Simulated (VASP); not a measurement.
Runs of VASP 6.6.1 on BP. It takes space group F-43m (No. 216, cubic). The conventional cell has a = 4.538 Å, b = 4.538 Å, c = 4.538 Å, α = 90.00°, β = 90.00°, γ = 90.00°. Within 2.6 Å of B (site symmetry -43m) lie 4 P at 1.97 Å. Within 2.6 Å of P (site symmetry -43m) lie 4 B at 1.97 Å. 

```csv
level,potentials or basis,cutoff (eV),gap on the mesh (eV),pressure (GPa)
r2SCAN,"VASP PAW PBE potentials, release 64 (B, P)",550,(c),-0.7
revPBE,"VASP PAW PBE potentials, release 64 (B, P)",500,1.28,(b)
LDA,"VASP PAW LDA potentials, release 64 (B, P)",500,1.22,(a)
RPBE,"VASP PAW PBE potentials, release 64 (B, P)",500,1.28,3.5
PBE,"VASP PAW PBE potentials, release 64 (B, P)",500,1.27,0.9
```

Alike in all rows: task single point; no spin polarisation; cell as given; k mesh 8 × 8 × 8; smearing gaussian 0.01 eV.

Problem. Fill in the values left out.

Solution. (a) -5.3; (b) 2.9; (c) 1.48.

Caveats: the PAW data sets were made with another functional, which shifts forces and pressure a little (at least some runs); the cell stands under tension (at least some runs); the cell stands under pressure (at least some runs).

A k mesh can miss the band edges.

Wall time of the runs with 2 atoms in the input: LDA single point, 6.7 s; revPBE single point, 6.7 s; RPBE single point, 6.9 s; PBE single point, 9 s; r2SCAN single point, 59 s. They ran on one MPI rank of Intel Xeon Platinum 8259CL (Skylake/Cascade Lake). Each time covers all that its run computed. The hosts were shared with other jobs.
